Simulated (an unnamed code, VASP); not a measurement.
**Two plane-wave programs on CoSi2**

The input INCAR:

```
ALGO = Normal
EDIFF = 1E-7
EDIFFG = -0.005
ENCUT = 600
GGA = PE
IBRION = 2
ISIF = 3
ISMEAR = -1
LASPH = True
LCHARG = False
LREAL = False
LWAVE = False
NELM = 100
NSW = 60
PREC = Accurate
SIGMA = 0.1
```

Contents of KPOINTS:

```
k-points
0
Gamma
  11 11 11
```

The input POSCAR:

```
CoSi2
1.0
    0.0000000000      2.6470344660      2.6470344660
    2.6470344660      0.0000000000      2.6470344660
    2.6470344660      2.6470344660      0.0000000000
Co Si
1 2
Direct
    0.0000000000      0.0000000000      0.0000000000
    0.2500000000      0.2500000000      0.2500000000
    0.7500000000      0.7500000000      0.7500000000
```

Input for the unnamed code:

```yaml
crystal:
  lattice:
    - [0.0, 2.647034466, 2.647034466]
    - [2.647034466, 0.0, 2.647034466]
    - [2.647034466, 2.647034466, 0.0]
  atoms:
    - { symbol: Co, position: [0.0, 0.0, 0.0] }
    - { symbol: Si, position: [0.25, 0.25, 0.25] }
    - { symbol: Si, position: [0.75, 0.75, 0.75] }
kpoints:
  mp_grid: { grid: [11, 11, 11] }
scf:
  occupations: { method: fermi_dirac, width: 0.1 }
hamiltonian:
  xc: pbe
  pseudopotentials: { kind: paw }
output:
  forces: true
  stress: true
relax:
  f_tol: 0.005
  max_steps: 40
  cell: {}
```

Alike in both runs: task relaxation of cell and atoms; functional PBE; k mesh 11 × 11 × 11; occupations fermi-dirac, width 0.1 eV; no spin polarisation.

|  | VASP | unnamed code |
| --- | --- | --- |
| version | VASP 6.6.1 | unnamed code |
| potentials or method | VASP PAW PBE potentials, release 64 (Co, Si) | PAW with the unnamed code's default frozen-core files, scalar-relativistic |
| plane-wave cutoff (eV) | 600 | 420 |
| valence electrons in the cell | 17 | 25 |

VASP gave:

```
relaxed volume (Å³/atom)                                                      : 12.83
relaxed length of the cell vector where the two differ most in proportion (Å) : 3.789
```

**Question.** Which values does the unnamed code return?

**Answer.** Relaxed volume (Å³/atom): 12.83; relaxed length of the cell vector where the two differ most in proportion (Å): 3.790.

VASP's potentials hold 17 valence electrons a cell and the unnamed code's 25, so a difference there can come from the potentials and not from the codes.

Run times:

|  | unnamed code | VASP |
| --- | --- | --- |
| wall time | 5.5 s | not given |
| run on | 2 threads | 1 core |
| processor | Intel Xeon at 2.7 GHz | Intel Xeon Platinum 8259CL (Skylake/Cascade Lake) |
| launch command | `dft run input.yaml --threads 2 --pin off --max-ram 5120MiB --backend cpu --events-out ev --progress --plain --runs-dir out` | `mpirun -np 1 vasp_std > vasp.out` |

Each time is that of a single run on a host shared with other jobs, which can slow it. The unnamed code's time covers its whole relaxation, of 5 steps. The unnamed code was a development build. These times show the scale of the cost.
